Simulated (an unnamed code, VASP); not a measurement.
# One calculation of SiC, two programs

```xyz
4
Lattice="3.0920 0.0000 0.0000 -1.5460 2.6777 0.0000 0.0000 0.0000 5.0738" Properties=species:S:1:pos:R:3 pbc="T T T"
Si    0.0000    1.7852    0.0232
Si    1.5460    0.8926    2.5600
C     0.3712    2.1564    1.9302
C     1.5460    0.8926    4.4671
```

Alike in both runs: task single point; functional PBE; k mesh 12 × 12 × 6; occupations gaussian, width 0.05 eV; no spin polarisation.

```csv
,VASP,unnamed code
version,VASP 6.6.1,unnamed code
potentials or method,"VASP PAW PBE potentials, release 64 (Si, C)","scalar-relativistic, plane waves, PAW"
plane-wave cutoff (eV),600,420
valence electrons in the cell,16,16
```

|  | VASP | unnamed code | unnamed code less VASP |
| --- | --- | --- | --- |
| gap on the k mesh at the Fermi level (eV) | 0.77 | 0.78 | +0.009 |
| least direct gap on the mesh (eV) | 2.95 | 2.95 | +0.005 |
| pressure (GPa) | 11.7 | 12.0 | +0.23 |
| traceless stress, the component that is largest in VASP (GPa) | 18.29 | 18.34 | +0.046 |
| rms of the force components (eV/Å) | 3.528 | 3.533 | +0.0048 |

Atom by atom the forces differ by 0.006 eV/Å (rms over components). With one functional, cell and mesh, what is left measures potentials, basis and numerics.

Cost of the runs:

|  | VASP | unnamed code |
| --- | --- | --- |
| wall time | not given | 24 s |
| run on | 1 core | 1 thread |
| processor | virtual AMD Turin | Intel Xeon Platinum 8259CL (Skylake/Cascade Lake) |
| launch command | `mpirun -np 1 vasp_std > vasp.out` | `dft run input.yaml --threads 1 --pin off --max-ram 2560MiB --backend cpu --events-out ev --progress --plain --runs-dir out` |

Each run was timed once on a host shared with other jobs, which can slow it. A time includes anything else that the run computed. The unnamed code was a development build. These times show the scale of the cost.
